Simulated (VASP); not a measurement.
# Ni: single point with LDA

Crystal: Ni.

```
CELL_PARAMETERS angstrom
2.41775 0.00000 0.00000
-1.20887 2.09383 0.00000
0.00000 0.00000 7.92147
ATOMIC_POSITIONS crystal
Ni 0.00000 0.00000 0.00000
Ni 0.00000 0.00000 0.50000
Ni 0.33333 0.66667 0.25000
Ni 0.66667 0.33333 0.75000
```

This isn't the form of Ni at room conditions, which is fcc.

```
Program                : VASP 6.6.1
Task                   : single point
Functional             : LDA
Potentials or basis    : VASP PAW LDA potentials, release 64 (Ni)
Cutoff                 : 520 eV
k mesh                 : 14 × 14 × 4
Occupations            : fermi-dirac, width 0.1 eV
Spin                   : no spin polarisation
Dipole correction      : no
Further INCAR settings : ALGO = Normal; EDIFF = 1e-06; NBANDS = 28
```

```
Pressure               : -0.1 GPa
Band gap on the k mesh : zero (bands 20 and 21 overlap by 0.63 eV)
```

Levels at points of the mesh, in eV from the Fermi level:
```tsv
k point	band 16	band 17	band 18	band 19	band 20	band 21	band 22	band 23	band 24	band 25
(0.00, 0.00, 0.00)	-1.09	-1.09	-0.76	-0.76	-0.50	-0.50	-0.32	-0.09	-0.09	6.59
(0.50, 0.00, 0.00)	0.00	0.03	0.10	0.11	0.12	0.36	1.48	2.84	3.40	7.42
(0.00, 0.00, 0.50)	-1.82	-0.93	-0.93	-0.93	-0.93	-0.27	-0.27	-0.27	-0.27	9.65
(0.50, 0.00, 0.50)	-0.37	-0.01	-0.01	0.10	0.10	1.60	1.60	3.08	3.08	7.75
```

Wall time 67 s on 1 thread of Intel(R) Xeon(R) Platinum 8259CL CPU @ 2.50GHz (Skylake/Cascade Lake) (shared host), peak memory 0.17 GiB.

Caveat: the run has no spin polarisation. Spin polarisation is off, so any magnetic state and its effect on volume and gap are missing.
